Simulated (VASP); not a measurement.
Re, 2 atoms in the cell. The structure is hexagonal, space group P6_3/mmc (No. 194). Conventional cell: a = 2.804 Å, b = 2.804 Å, c = 4.530 Å, α = 90.00°, β = 90.00°, γ = 120.00°. Re (site symmetry -6m2) has 12 Re at 2.78 to 2.80 Å within 3.7 Å. 

| Property | Result |
| --- | --- |
| Program | VASP 6.6.1 |
| Task | relaxation of shape and atoms at fixed volume |
| Functional | PBEsol |
| Potentials or basis | VASP PAW PBE potentials, release 64 (Re) |
| Cutoff | 600 eV |
| k mesh | 18 × 18 × 10 |
| Occupations | gaussian, width 0.1 eV |
| Spin | no spin polarisation |
| Dipole correction | no |
| Further INCAR settings | ALGO = Fast; EDIFF = 1e-07; IBRION = 2; EDIFFG = -0.01; NSW = 50; ISIF = 4 |

Potentials or basis: VASP PAW PBE potentials, release 64 (Re).

The run is started by

```bash
$ cat potpaw_PBE.64/Re/POTCAR > POTCAR
$ mpirun -np 1 vasp_std > vasp.out
```

Hardware: 1 thread of Intel(R) Xeon(R) 6975P-C (Granite Rapids) (shared host).

How long does it take, and how much memory?

Run time: 62 s on 1 thread of Intel(R) Xeon(R) 6975P-C (Granite Rapids), on a shared host, peak memory 0.23 GiB. Counts: scf iterations 27, k points 222, ion steps 3.
